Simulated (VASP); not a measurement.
# ZnO in VASP: further runs

The runs below take ZnO through single point, with PBE+D3(BJ).

All numbers are computed with VASP 6.6.1; they aren't measurements. Logs are shortened: lines on timing, memory, paths and dates and some standing lists are left out, and cuts for length are marked.

### Step 1. The cell of the first run

The cell holds a slab with vacuum, 2 atoms: a = 3.319 Å, b = 3.319 Å, c = 28.000 Å, α = 90.00°, β = 90.00°, γ = 120.00°.

### Step 2. Single point, PBE+D3(BJ)

Input file INCAR:

```
SYSTEM = ZnO
ALGO     = Normal         ! electronic algorithm
DIPOL    = 0.5 0.5 0.500
EDIFF    = 1E-6           ! SCF threshold, eV
ENCUT    = 520            ! plane-wave cutoff, eV
GGA      = PE             ! functional
GGA_COMPAT= .False.      
IDIPOL   = 3            
ISIF     = 2              ! what is computed and relaxed
ISMEAR   = 0              ! smearing method
IVDW     = 12             ! dispersion correction
LASPH    = .True.         ! aspherical terms in the spheres
LCHARG   = .True.         ! write CHGCAR
LDIPOL   = .True.       
LELF     = .True.         ! ELF
LREAL    = .False.        ! projectors in reciprocal space
LVACPOTAV= .True.       
LVHAR    = .True.       
LWAVE    = .False.        ! write WAVECAR
NBANDS   = 16             ! bands
NELM     = 120            ! most SCF steps
NELMDL   = -8           
PREC     = Accurate       ! precision mode
SIGMA    = 0.02           ! smearing width, eV
```

Input file KPOINTS:

```
k-points
0
Gamma
  9 9 1
  0 0 0
```

Input file POSCAR:

```
ZnO
1.0
    3.3190000000      0.0000000000      0.0000000000
   -1.6595000000      2.8743383151      0.0000000000
    0.0000000000      0.0000000000     28.0000000000
Zn O
1 1
Direct
    0.3333333333      0.6666666667      0.5127500000
    0.6666666667      0.3333333333      0.4872500000
```

Potentials or basis: VASP PAW PBE potentials, release 64 (Zn, O).

On the command line:

```console
cat potpaw_PBE.64/Zn/POTCAR potpaw_PBE.64/O/POTCAR > POTCAR
mpirun -np 1 vasp_std > vasp.out
```

OUTCAR:

```text
SYSTEM = ZnO
   EDIFF = 1E-6
   ENCUT = 520
   GGA = PE
   ISIF = 2
   ISMEAR = 0
   IVDW = 12
   LASPH = .True.
   LREAL = .False.
   NELM = 120
   NELMDL = -8
   PREC = Accurate
 IVDW          = 12

 ion  position               nearest neighbor table
   1  0.333  0.667  0.513-   2 2.04   2 2.04   2 2.04
   2  0.667  0.333  0.487-   1 2.04   1 2.04   1 2.04

  LATTYP: Found a hexagonal cell.
 ALAT       =     3.3190000000
 C/A-ratio  =     8.4362759867

  Lattice vectors:

 A1 = (   3.3190000000,   0.0000000000,   0.0000000000)
 A2 = (  -1.6595000000,   2.8743383151,   0.0000000000)
 A3 = (   0.0000000000,   0.0000000000,  28.0000000000)

Analysis of symmetry for initial positions (statically):
=====================================================================
 Subroutine PRICEL returns:
 Original cell was already a primitive cell.

 Routine SETGRP: Setting up the symmetry group for a
 hexagonal supercell.

 Subroutine GETGRP returns: Found  6 space group operations
 (whereof  6 operations were pure point group operations)
 out of a pool of 24 trial point group operations.

The static configuration has the point symmetry C_3v.

Analysis of symmetry for dynamics (positions and initial velocities):
=====================================================================
 Subroutine PRICEL returns:
 Original cell was already a primitive cell.

 Routine SETGRP: Setting up the symmetry group for a
 hexagonal supercell.

 Subroutine GETGRP returns: Found  6 space group operations
 (whereof  6 operations were pure point group operations)
 out of a pool of 24 trial point group operations.

The dynamic configuration has the point symmetry C_3v.

 Subroutine INISYM returns: Found  6 space group operations
 (whereof  6 operations are pure point group operations),
 and found     1 'primitive' translations

----------------------------------------------------------------------------------------

                                     Primitive cell

  volume of cell :     267.1180

  direct lattice vectors                    reciprocal lattice vectors
     3.319000000  0.000000000  0.000000000     0.301295571  0.173953079  0.000000000
    -1.659500000  2.874338315  0.000000000     0.000000000  0.347906158  0.000000000
     0.000000000  0.000000000 28.000000000     0.000000000  0.000000000  0.035714286

  length of vectors
     3.319000000  3.319000000 28.000000000     0.347906158  0.347906158  0.035714286

  position of ions in fractional coordinates (direct lattice)
     0.333333333  0.666666667  0.512750000
     0.666666667  0.333333333  0.487250000

  ion indices of the primitive-cell ions
   primitive index   ion index
                 1           1
                 2           2

----------------------------------------------------------------------------------------

 KPOINTS: k-points

Automatic generation of k-mesh.
 Grid dimensions read from file:
 generate k-points for:    9    9    1

 Generating k-lattice:

  Cartesian coordinates                     Fractional coordinates (reciprocal lattice)
     0.033477286  0.019328120  0.000000000     0.111111111  0.000000000  0.000000000
     0.000000000  0.038656240  0.000000000     0.000000000  0.111111111  0.000000000
     0.000000000  0.000000000  0.035714286     0.000000000  0.000000000  1.000000000

  Length of vectors
     0.038656240  0.038656240  0.035714286

  Shift w.r.t. Gamma in fractional coordinates (k-lattice)
     0.000000000  0.000000000  0.000000000

 Subroutine IBZKPT returns following result:
 ===========================================

 Found     12 irreducible k-points:

 Following reciprocal coordinates:
            Coordinates               Weight
  0.000000  0.000000  0.000000      1.000000
  0.111111  0.000000  0.000000      6.000000
  0.222222 -0.000000  0.000000      6.000000
  0.333333 -0.000000  0.000000      6.000000
  0.444444 -0.000000  0.000000      6.000000
  0.111111  0.111111  0.000000      6.000000
  0.222222  0.111111  0.000000     12.000000
  0.333333  0.111111  0.000000     12.000000
  0.444444  0.111111  0.000000      6.000000
  0.222222  0.222222  0.000000      6.000000
  0.333333  0.222222  0.000000     12.000000
  0.333333  0.333333  0.000000      2.000000
   k-points           NKPTS =     12   k-points in BZ     NKDIM =     12   number of bands    NBANDS=     16
   number of dos      NEDOS =    301   number of ions     NIONS =      2
   total plane-waves  NPLWV = 164640
   dimension x,y,z NGX =    28 NGY =   28 NGZ =  210
   dimension x,y,z NGXF=    56 NGYF=   56 NGZF=  420
   ions per type =               1   1
   NGX,Y,Z   is equivalent  to a cutoff of  14.02, 14.02, 12.47 a.u.
   NGXF,Y,Z  is equivalent  to a cutoff of  28.05, 28.05, 24.94 a.u.
 SYSTEM =  ZnO
   PREC   = accura    normal or accurate (medium, high low for compatibility)
   ISTART =      0    job   : 0-new  1-cont  2-samecut
   ICHARG =      2    charge: 1-file 2-atom 10-const
   ISPIN  =      1    spin polarized calculation?
   LNONCOLLINEAR =      F non collinear calculations
   LSORBIT =      F    spin-orbit coupling
   LASPH  =      T    aspherical Exc in radial PAW
   ENCUT  =  520.0 eV  38.22 Ry    6.18 a.u.   6.17  6.17 52.06*2*pi/ulx,y,z
   NELM   =    120;   NELMIN=  2; NELMDL= -8     # of ELM steps
   EDIFF  = 0.1E-05   stopping-criterion for ELM
   LREAL  =      F    real-space projection
   EDIFFG = 0.1E-04   stopping-criterion for IOM
   NSW    =      0    number of steps for IOM
   IBRION =     -1    ionic relax: 0-MD 1-quasi-New 2-CG
   NFREE  =      0    steps in history (QN), initial steepest desc. (CG)
   ISIF   =      2    stress and relaxation
   ISYM   =      2    0-nonsym 1-usesym 2-fastsym
   POTIM  = 0.5000    time-step for ionic-motion
   TEBEG  =    0.0;   TEEND  =   0.0 temperature during run
   PSTRESS=    0.0 pullay stress
   NELECT =      18.0000    total number of electrons
   NUPDOWN=      -1.0000    fix difference up-down
   EMIN   =  10.00;   EMAX   =-10.00  energy-range for DOS
   EFERMI =   0.00;   METHOD = LEGACY
   ISMEAR =     0;   SIGMA  =   0.02  broadening in eV -4-tet -1-fermi 0-gaus
   EFERMI_NEDOS =   21; number of points for ismear=-14 and -15
   IALGO  =     38    algorithm
   IMIX   =      4    mixing-type and parameters
     AMIX     =   0.40;   BMIX     =  1.00
     AMIX_MAG =   1.60;   BMIX_MAG =  1.00
  volume/ion in A,a.u.               =     133.56       901.30
  Fermi-wavevector in a.u.,A,eV,Ry     =   0.666190  1.258916  6.038385  0.443809
  Thomas-Fermi vector in A             =   1.740415
   LORBIT       =      0    0 simple, 1 ext, 2 COOP (PROOUT), +10 PAW based schemes
   GGA     = PE    functional components
   LHFCALC =     F    Hartree Fock is set to
   AEXX    =    0.0000 exact exchange contribution
   IVDW    =    12    specifies the selected vdW correction
   LEPSILON=     F    determine dielectric tensor
   LRPA    =     F    only Hartree local field effects (RPA)
 non-spin polarized calculation
 Gauss-broadening in eV      SIGMA  =   0.02
  energy-cutoff  :      520.00
  volume of cell :      267.12
 maximum number of plane-waves:      7245
 NGX is ok and might be reduce to    28
   NGX = 13   NGY = 13   NGZ =105

 dipolmoment           0.000000      0.000000      0.000000 electrons x Angstroem

 number of electron      17.9999997 magnetization

 dipolmoment           0.000000      0.000000     -0.202540 electrons x Angstroem

 Free energy of the ion-electron system (eV)
  ---------------------------------------------------
  ext. energy  EPLUGINS =         0.00000000
  ---------------------------------------------------
  free energy    TOTEN  =        -7.57248461 eV

  energy without entropy =       -7.57248461  energy(sigma->0) =       -7.57248461

 E-fermi :  -5.0865     XC(G=0):  -1.5510

 val. band max:       -5.2392099381   @ k =   0.0000   0.0000   0.0000
 cond. band min:      -4.1412653284   @ k =   0.0000   0.0000   0.0000
 fundamental gap:      1.0979446097
 Fermi energy:        -5.0865346027

 k-point     1 :       0.0000    0.0000    0.0000
  band No.  band energies     occupation
      1     -21.6695      2.00000
      2     -10.6471      2.00000
      3     -10.6471      2.00000
      4     -10.3974      2.00000
      5     -10.0615      2.00000
      6     -10.0615      2.00000
[... 8 lines left out ...]
     15       1.8531      0.00000
     16       2.3839      0.00000

 k-point     2 :       0.1111    0.0000    0.0000
  band No.  band energies     occupation
      1     -21.6273      2.00000
      2     -10.6643      2.00000
      3     -10.6110      2.00000
      4     -10.3618      2.00000
      5     -10.0830      2.00000
      6     -10.0580      2.00000
[... 8 lines left out ...]
     15       2.0604      0.00000
     16       2.6121      0.00000

 k-point     3 :       0.2222   -0.0000    0.0000
  band No.  band energies     occupation
      1     -21.5190      2.00000
      2     -10.6655      2.00000
      3     -10.5252      2.00000
      4     -10.2868      2.00000
      5     -10.1206      2.00000
      6     -10.0364      2.00000
[... 8 lines left out ...]
     15       2.6260      0.00000
     16       3.2931      0.00000

 k-point     4 :       0.3333   -0.0000    0.0000
  band No.  band energies     occupation
      1     -21.3932      2.00000
      2     -10.6157      2.00000
      3     -10.4465      2.00000
      4     -10.1918      2.00000
      5     -10.1126      2.00000
      6      -9.9772      2.00000
[... 8 lines left out ...]
     15       3.0513      0.00000
     16       3.8462      0.00000
[... 96 lines left out ...]
 k-point    10 :       0.2222    0.2222    0.0000
  band No.  band energies     occupation
      1     -21.3383      2.00000
      2     -10.5023      2.00000
      3     -10.4330      2.00000
      4     -10.2208      2.00000
      5     -10.0868      2.00000
      6      -9.9075      2.00000
[... 8 lines left out ...]
     15       3.4398      0.00000
     16       3.8905      0.00000

 k-point    11 :       0.3333    0.2222    0.0000
  band No.  band energies     occupation
      1     -21.2749      2.00000
      2     -10.5074      2.00000
      3     -10.3307      2.00000
      4     -10.1772      2.00000
      5     -10.0117      2.00000
      6      -9.7859      2.00000
[... 8 lines left out ...]
     15       4.1806      0.00000
     16       4.6603      0.00000

 k-point    12 :       0.3333    0.3333    0.0000
  band No.  band energies     occupation
      1     -21.2533      2.00000
      2     -10.5116      2.00000
      3     -10.2375      2.00000
      4     -10.2093      2.00000
      5      -9.9979      2.00000
      6      -9.7013      2.00000
[... 8 lines left out ...]
     15       4.7555      0.00000
     16       4.8579      0.00000

------------------------ aborting loop because EDIFF is reached ----------------------------------------

 Edisp (eV)   -0.15650

 E8    (eV) :    -0.0631

  FORCE on cell =-STRESS in cart. coord.  units (eV):
  Direction    XX          YY          ZZ          XY          YZ          ZX
  --------------------------------------------------------------------------------------
  -------------------------------------------------------------------------------------
  Total      -2.55748    -2.55748    -1.97940     0.00000     0.00000     0.00000
  in kB     -15.33981   -15.33981   -11.87249     0.00000     0.00000     0.00000
  external pressure =      -14.18 kB  Pullay stress =        0.00 kB

 VOLUME and BASIS-vectors are now :
 -----------------------------------------------------------------------------
  energy-cutoff  :      520.00
  volume of cell :      267.12
      direct lattice vectors                 reciprocal lattice vectors
     3.319000000  0.000000000  0.000000000     0.301295571  0.173953079  0.000000000
    -1.659500000  2.874338315  0.000000000     0.000000000  0.347906158  0.000000000
     0.000000000  0.000000000 28.000000000     0.000000000  0.000000000  0.035714286

 POSITION                                       TOTAL-FORCE (eV/Angst)
 -----------------------------------------------------------------------------------
     -0.00000      1.91623     14.35700        -0.000000      0.000000     -2.762373
      1.65950      0.95811     13.64300         0.000000     -0.000000      2.762373
 -----------------------------------------------------------------------------------
    total drift:                                0.000002     -0.000001     -0.001713

  FREE ENERGIE OF THE ION-ELECTRON SYSTEM (eV)
  ---------------------------------------------------
  free  energy   TOTEN  =        -7.7289874028 eV

  energy  without entropy=       -7.7289874028  energy(sigma->0) =       -7.72898740

 vacuum level on the upper side and lower side of the slab        -1.329         2.510
```

It took 1.9 min on 1 thread of Intel Xeon 8481C, shared host; peak memory 0.39 GiB.

What came out:

- Free energy: -7.7290 eV
- Largest force: 2.762 eV/Å
- Band gap on the k mesh: 1.10 eV
- Dispersion energy per atom: -0.078 eV

Forces on the atoms (eV/Å):
```
Zn   0.000  0.000 -2.762
O    0.000  0.000  2.762
```

### Step 3. Single point, PBE+D3(BJ)

Input file INCAR:

```
ALGO = Normal
DIPOL = 0.5 0.5 0.500
EDIFF = 1E-6
ENCUT = 520
GGA = PE
GGA_COMPAT = F
IDIPOL = 3
ISIF = 2
ISMEAR = 0
IVDW = 12
LASPH = T
LCHARG = F
LDIPOL = T
LREAL = F
LWAVE = F
NBANDS = 16
NELM = 120
NELMDL = -8
PREC = Accurate
SIGMA = 0.02
```

Input file KPOINTS:

```
k-points
0
Gamma
  9 9 1
```

Input file POSCAR:

```
ZnO
1.0
    3.3190000000      0.0000000000      0.0000000000
   -1.6595000000      2.8743383151      0.0000000000
    0.0000000000      0.0000000000     28.0000000000
Zn O
1 1
Direct
    0.3333333333      0.6666666667      0.5153035714
    0.6666666667      0.3333333333      0.4846964286
```

Potentials or basis: VASP PAW PBE potentials, release 64 (Zn, O).

On the command line:

```console
cat potpaw_PBE.64/Zn/POTCAR potpaw_PBE.64/O/POTCAR > POTCAR
mpirun -np 1 vasp_std > vasp.out
```

Run time: 1.8 min. Hardware: 1 thread of Intel Xeon 8481C, shared host; peak memory 0.39 GiB.

The run converged. Its results:

| Quantity | Value |
| --- | --- |
| Free energy | -7.2883 eV |
| Largest force | 3.392 eV/Å |
| Band gap on the k mesh | 0.81 eV |
| Dispersion energy per atom | -0.078 eV |

Forces in eV/Å, atoms in the order of the input:
```
Zn   0.000  0.000 -3.392
O    0.000  0.000  3.392
```

Levels at points of the mesh, in eV from the valence-band top:
| k point | band 7 | band 8 | band 9 | band 10 | band 11 | band 12 |
| --- | --- | --- | --- | --- | --- | --- |
| (0.00, 0.00, 0.00) | -2.88 | 0.00 | 0.00 | 0.81 | 3.48 | 4.03 |

### Step 4. Single point, PBE+D3(BJ)

This run uses another cell than the first one.

Input file INCAR:

```
SYSTEM = ZnO
PREC     = Accurate       ! precision mode
ENCUT    = 520            ! plane-wave cutoff, eV
EDIFF    = 1E-6           ! SCF threshold, eV
ISMEAR   = 0              ! smearing method
SIGMA    = 0.02           ! smearing width, eV
LREAL    = .False.        ! projectors in reciprocal space
LASPH    = .True.         ! aspherical terms in the spheres
NELM     = 120            ! most SCF steps
ALGO     = Normal         ! electronic algorithm
ISIF     = 2              ! what is computed and relaxed
LWAVE    = .False.        ! write WAVECAR
LCHARG   = .True.         ! write CHGCAR
LDIPOL   = .True.       
IDIPOL   = 3            
DIPOL    = 0.5 0.5 0.500
GGA      = PE             ! functional
IVDW     = 12             ! dispersion correction
LELF     = .True.         ! ELF
LVHAR    = .True.       
LVACPOTAV= .True.       
NBANDS   = 16             ! bands
GGA_COMPAT= .False.      
NELMDL   = -8
```

Input file KPOINTS:

```
Automatic mesh
0
Gamma
  9 9 1
  0 0 0
```

Input file POSCAR:

```
ZnO
1.0
    3.2340000000      0.0000000000      0.0000000000
   -1.6170000000      2.8007261558      0.0000000000
    0.0000000000      0.0000000000     28.0000000000
Zn O
1 1
Direct
    0.3333333333      0.6666666667      0.5178571429
    0.6666666667      0.3333333333      0.4821428571
```

On the command line:

```console
cat potpaw_PBE.64/Zn/POTCAR potpaw_PBE.64/O/POTCAR > POTCAR
mpirun -np 1 vasp_std > vasp.out
```

It took 81 s on 1 thread of Intel Xeon 8481C, shared host; peak memory 0.36 GiB.

It converged, with:

```
Free energy                : -6.8938 eV
Largest force              : 3.887 eV/Å
Band gap on the k mesh     : 0.33 eV
Dispersion energy per atom : -0.082 eV
```

Forces on the atoms (eV/Å):
```
Zn   0.000  0.000 -3.887
O    0.000  0.000  3.887
```

Levels at points of the mesh, in eV from the valence-band top:
```tsv
k point	band 5	band 6	band 7	band 8	band 9	band 10	band 11	band 12	band 13	band 14
(0.00, 0.00, 0.00)	-5.29	-5.29	-3.48	0.00	0.00	0.33	3.11	3.66	4.60	5.62
```

Caveat: semilocal functionals underestimate gaps, and a narrow one can read as zero.

### Step 5. The runs side by side

```csv
cell,gap on the mesh (eV),largest force (eV/Å)
"a = 3.319, b = 3.319, c = 28.000 Å, angles 90.0, 90.0, 120.0°, 2 atoms, atomic positions A",1.10,2.76
"a = 3.319, b = 3.319, c = 28.000 Å, angles 90.0, 90.0, 120.0°, 2 atoms, atomic positions B",0.81,3.39
"a = 3.234, b = 3.234, c = 28.000 Å, angles 90.0, 90.0, 120.0°, 2 atoms, atomic positions C",0.33,3.89
```

Alike in all rows: task single point; level PBE+D3(BJ); potentials or basis VASP PAW PBE potentials, release 64 (Zn, O); no spin polarisation; k mesh 9 × 9 × 1; cutoff (eV) 520; smearing gaussian 0.02 eV.

Caveats: semilocal functionals underestimate gaps, and a narrow one can read as zero (at least some runs).

Absolute energies hang on the potentials; compare differences alone.
